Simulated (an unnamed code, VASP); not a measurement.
**NaLi5: VASP beside the unnamed code**

```
CELL_PARAMETERS angstrom
4.68346 0.00000 0.00000
-2.34173 4.05599 0.00000
0.00000 0.00000 3.86995
ATOMIC_POSITIONS crystal
Na 0.00000 0.00000 0.00000
Li 0.33333 0.66667 0.00000
Li 0.66667 0.33333 0.00000
Li 0.50000 0.00000 0.50000
Li 0.50000 0.50000 0.50000
Li 0.00000 0.50000 0.50000
```

Change from the starting cell: species swapped into the EuAg5 type (P6/mmm, No. 191).

Alike in both runs: task relaxation of cell and atoms; functional PBE; k mesh 6 × 6 × 4; occupations gaussian, width 0.1 eV; no spin polarisation.

```csv
,VASP,unnamed code
version,VASP 6.6.1,unnamed code
potentials or method,"VASP PAW PBE potentials, release 64 (Na_pv, Li_sv), cutoff 600 eV","scalar-relativistic, plane waves, PAW"
valence electrons in the cell,22,24
```

The unnamed code gave:

| Item | Value |
| --- | --- |
| gap on the k mesh at the Fermi level, each at its own relaxed structure (eV) | none |
| relaxed volume (Å³/atom) | 24.86 |
| relaxed length of the cell vector where the two differ most in proportion (Å) | 4.986 |

Q: Estimate VASP's values.

A: gap on the k mesh at the Fermi level, each at its own relaxed structure (eV): none; relaxed volume (Å³/atom): 21.18; relaxed length of the cell vector where the two differ most in proportion (Å): 4.702.

A gap of «none» marks a metal or a gap that the smearing closes. One of these differences is far larger than is usual between the two programs; its cause wasn't traced. VASP's potentials hold 22 valence electrons a cell and the unnamed code's 24, so a difference there can come from the potentials and not from the codes.

The k mesh is coarse, so the values compare programs but aren't converged. Noted on VASP's run: the cutoff is under 1.25 times that of the potentials, so the pressure is a little rough; the volume moved by over 15 %.

How long it took:

|  | VASP | unnamed code |
| --- | --- | --- |
| wall time | not given | 25 s |
| run on | 1 core | 1 thread |
| processor | Intel Xeon 8259CL | Intel Xeon Platinum 8488C (Sapphire Rapids) |
| launch command | `mpirun -np 1 vasp_std > vasp.out` | `dft run input.yaml --threads 1 --pin off --max-ram 2048MiB --backend cpu --events-out ev --progress --plain --runs-dir out` |

Each run was timed once on a host shared with other jobs, which can slow it. The unnamed code's time covers its whole relaxation, of 10 steps. The unnamed code was a development build. These times show the scale of the cost.
